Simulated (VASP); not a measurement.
## AlB3P4: single point with PBE

Crystal: AlB3P4.

```
Al B P
1.0
     6.20418    0.00000    0.00000
    -3.10209    5.37298    0.00000
     0.00000    0.00000    6.54561
Al B P
1 3 4
Direct
  0.33333 0.66667 0.00000
  0.66667 0.33333 0.50000
  0.66667 0.33333 0.73429
  0.66667 0.33333 0.26571
  0.11730 0.88270 0.00000
  0.11730 0.23461 0.00000
  0.76539 0.88270 0.00000
  0.66667 0.33333 0.00000
```

The cell was generated, and may not be a known phase.

* Program: VASP 6.6.1
* Task: single point
* Functional: PBE
* Potentials or basis: VASP PAW PBE potentials, release 64 (Al, B, P)
* Cutoff: 500 eV
* k mesh: 4 × 4 × 3
* Occupations: gaussian, width 0.2 eV
* Spin: no spin polarisation
* Dipole correction: no
* Further INCAR settings: ALGO = Normal; EDIFF = 1e-06; NBANDS = 26

```
Pressure               : 0.1 GPa
Largest force          : 0.083 eV/Å
Band gap on the k mesh : zero (bands 16 and 17 overlap by 0.96 eV)
```

Forces in eV/Å, atoms in the order of the input:
```
Al   0.000  0.000  0.000
B    0.000  0.000  0.000
B    0.000  0.000  0.051
B    0.000  0.000 -0.051
P   -0.072  0.041  0.000
P    0.000 -0.083  0.000
P    0.072  0.041  0.000
P    0.000  0.000  0.000
```

Levels at points of the mesh, in eV from the Fermi level:
```
           k point  band 12  band 13  band 14  band 15  band 16  band 17  band 18  band 19  band 20  band 21
(0.00, 0.00, 0.00)    -1.42    -1.42    -0.08    -0.08     0.71     0.71     0.80     0.80     1.50     1.71
(0.50, 0.00, 0.00)    -2.57    -2.55    -1.23    -0.56    -0.44     0.15     0.43     1.41     1.49     1.95
```

It took 49 s on 1 thread of Intel Xeon 8481C, with other jobs on the host, peak memory 0.34 GiB.
